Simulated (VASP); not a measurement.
Wanted: the native input for a VASP 6.6.1 run.

| Quantity | Value |
| --- | --- |
| Task | single point |
| Functional | PBEsol |
| Potentials or basis | VASP PAW PBE potentials, release 64 (Na_pv, Tl_d, S) |
| Cutoff | 520 eV |
| k mesh | 6 × 6 × 6 |
| Occupations | fermi-dirac, width 0.02 eV |
| Spin | no spin polarisation |
| Dipole correction | no |
| Further INCAR settings | ALGO = Normal; EDIFF = 1e-07; NBANDS = 24 |

The structure of NaTlS2 lies in POSCAR:

```
NaTlS2
1.0
    2.1096216250      1.2179906131      7.3698459971
   -2.1096216250      1.2179906131      7.3698459971
    0.0000000000     -2.4359812262      7.3698459971
Na Tl S
1 1 2
Direct
    1.0034003995      0.0034003995      0.0034003995
    0.4899771004      0.4899771004      0.4899771004
    0.3819097442      0.3819097442      0.3819097442
    0.8747127559      0.8747127559      0.8747127559
```

One way to write it, as run:

INCAR

```
SYSTEM = NaTlS2
PREC = Accurate ; ENCUT = 520
EDIFF = 1E-7 ; ISMEAR = -1
SIGMA = 0.02 ; LREAL = .FALSE.
LASPH = .TRUE. ; NELM = 100
ALGO = Normal ; ISIF = 2
LWAVE = .FALSE. ; LCHARG = .FALSE.
GGA = PS ; NBANDS = 24
```

KPOINTS

```
regular mesh
0
G
  6 6 6
  0 0 0
```

Potentials or basis: VASP PAW PBE potentials, release 64 (Na_pv, Tl_d, S).

The run is started by

```bash
$ cat potpaw_PBE.64/Na_pv/POTCAR potpaw_PBE.64/Tl_d/POTCAR potpaw_PBE.64/S/POTCAR > POTCAR
$ mpirun -np 1 vasp_std > vasp.out
```

It gave:

```json
{
  "Pressure": "-0.4 GPa",
  "Largest force": "0.110 eV/Å",
  "Band gap on the k mesh": "zero (bands 16 and 17 overlap by 0.01 eV)"
}
```

Caveat: the PAW data sets were made with another functional, which shifts forces and pressure a little; spin-orbit coupling is left out, which moves the levels of the heavy elements.

Wall time 3.1 min on 1 thread of Intel(R) Xeon(R) Platinum 8559C (Emerald Rapids), with other jobs on the host, peak memory 0.5 GiB.
